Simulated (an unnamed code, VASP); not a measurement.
# One calculation of Ti3H, two programs

Contents of INCAR:

```
SYSTEM = Ti3H
ALGO = Normal
DIPOL = 0.5 0.5 0.336
EDIFF = 1E-7
ENCUT = 520
GGA = PE
IDIPOL = 3
ISIF = 2
ISMEAR = 0
LASPH = .TRUE.
LCHARG = .TRUE.
LDIPOL = .TRUE.
LELF = .TRUE.
LREAL = .FALSE.
LVACPOTAV = .TRUE.
LVHAR = .TRUE.
LWAVE = .FALSE.
NBANDS = 47
NELM = 80
PREC = Accurate
SIGMA = 0.1
```

File KPOINTS:

```
k-points
0
G
  6 6 1
  0 0 0
```

POSCAR

```
Ti3H
1.0
    4.6039800811      0.0000000000      0.0000000000
   -2.3019900405      3.9871637087      0.0000000000
    0.0000000000      0.0000000000     22.4969948581
Ti H
6 2
Direct
    0.6666666667      0.3333333333      0.1778015253
    0.3333333333      0.6666666667      0.2195752601
    0.0000000000      0.0000000000      0.2613489950
    0.6666666667      0.3333333333      0.2980583739
    0.3333333333      0.6666666667      0.3304600279
    0.0000000000      0.0000000000      0.3776946615
    0.2863074238      0.7136925762      0.5110458055
    0.3803592429      0.6196407571      0.5110458055
```

Input for the unnamed code:

```yaml
crystal:
  lattice:
    - [4.6039800811, 0.0, 0.0]
    - [-2.3019900405, 3.9871637087, 0.0]
    - [0.0, 0.0, 22.4969948581]
  atoms:
    - { symbol: Ti, position: [0.6666666667, 0.3333333333, 0.1778015253] }
    - { symbol: Ti, position: [0.3333333333, 0.6666666667, 0.2195752601] }
    - { symbol: Ti, position: [0.0, 0.0, 0.261348995] }
    - { symbol: Ti, position: [0.6666666667, 0.3333333333, 0.2980583739] }
    - { symbol: Ti, position: [0.3333333333, 0.6666666667, 0.3304600279] }
    - { symbol: Ti, position: [0.0, 0.0, 0.3776946615] }
    - { symbol: H, position: [0.2863074238, 0.7136925762, 0.5110458055] }
    - { symbol: H, position: [0.3803592429, 0.6196407571, 0.5110458055] }
basis:
  ecutwfc: 420
kpoints:
  mp_grid: { grid: [6, 6, 1] }
hamiltonian:
  xc: pbe
scf:
  occupations: { method: gaussian, width: 0.1 }
output:
  forces: true
  eigenvalues: true
efield:
  axis: 3
  dipole_correction: true
  ramp_width: 0.04
```

Alike in both runs: task single point; functional PBE; k mesh 6 × 6 × 1; occupations gaussian, width 0.1 eV; no spin polarisation.

|  | VASP | unnamed code |
| --- | --- | --- |
| version | VASP 6.6.1 | unnamed code |
| potentials or method | VASP PAW PBE potentials, release 64 (Ti_sv, H) | scalar-relativistic, plane waves, PAW |
| plane-wave cutoff (eV) | 520 | 420 |
| valence electrons in the cell | 74 | 74 |

```csv
,VASP,unnamed code,unnamed code less VASP
gap on the k mesh at the Fermi level (eV),none,none,-
rms of the force components (eV/Å),0.158,0.158,+0.0001
"work function, face that differs most (eV)",3.18,3.18,-0.001
```

Atom by atom the forces differ by 0.006 eV/Å (rms over components). A gap of «none» marks a metal or a gap that the smearing closes. With one functional, cell and mesh, what is left measures potentials, basis and numerics.

How long it took:

- unnamed code: 28 s of wall time on 1 thread of an Arm Neoverse V1, started by `dft run input.yaml --threads 1 --pin off --max-ram 3072MiB --backend cpu --events-out ev --progress --plain --runs-dir out`.

Each run was timed once on a host shared with other jobs, which can slow it. A run may also have computed things that aren't shown. The unnamed code was a development build.
